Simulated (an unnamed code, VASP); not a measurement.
**Zn5CdS6: VASP beside the unnamed code**

```
Zn Cd S
1.0
     6.75848    0.00000    0.00000
    -3.37924    5.85302    0.00000
     0.00000    0.00000    6.38718
Zn Cd S
5 1 6
Cartesian
  4.4643 0.0000 6.3846
  1.1471 1.9868 6.3846
  -2.2322 3.8662 6.3846
  3.3792 1.9510 3.1960
  0.0000 3.9020 3.1960
  0.0000 0.0000 3.1982
  4.3619 0.0000 2.3566
  1.1983 2.0755 2.3566
  -2.1810 3.7775 2.3566
  0.0000 0.0000 5.7532
  3.3792 1.9510 5.5636
  0.0000 3.9020 5.5636
```

Alike in both runs: task single point; functional PBE; k mesh 3 × 3 × 4; occupations gaussian, width 0.1 eV; no spin polarisation.

```csv
,VASP,unnamed code
version,VASP 6.6.1,unnamed code
potentials or method,"VASP PAW PBE potentials, release 64 (Zn, Cd, S)","scalar-relativistic, plane waves, PAW"
plane-wave cutoff (eV),520,420
valence electrons in the cell,108,116
```

|  | VASP | unnamed code | unnamed code less VASP |
| --- | --- | --- | --- |
| gap on the k mesh at the Fermi level (eV) | 1.84 | 1.83 | -0.004 |
| least direct gap on the mesh (eV) | 1.84 | 1.83 | -0.004 |
| pressure (GPa) | 0.2 | 0.0 | -0.18 |
| rms of the force components (eV/Å) | 0.006 | 0.004 | -0.0029 |

Atom by atom the forces differ by 0.006 eV/Å (rms over components). VASP's potentials hold 108 valence electrons a cell and the unnamed code's 116, so a difference there can come from the potentials and not from the codes.

Time and hardware:

|  | VASP | unnamed code |
| --- | --- | --- |
| wall time | not given | 1.9 s |
| run on | 1 core | 4 threads |
| processor | AMD EPYC 7R13 (Zen 3) | AMD EPYC 9R45 (Zen 5) |
| launch command | `mpirun -np 1 vasp_std > vasp.out` | `dft run input.yaml --threads 4 --pin off --max-ram 8192MiB --backend cpu --events-out ev --progress --plain --runs-dir out` |

Each time is that of a single run on a shared host, so it is rough. A run may also have computed things that aren't shown. The unnamed code was a development build. These times show the scale of the cost.
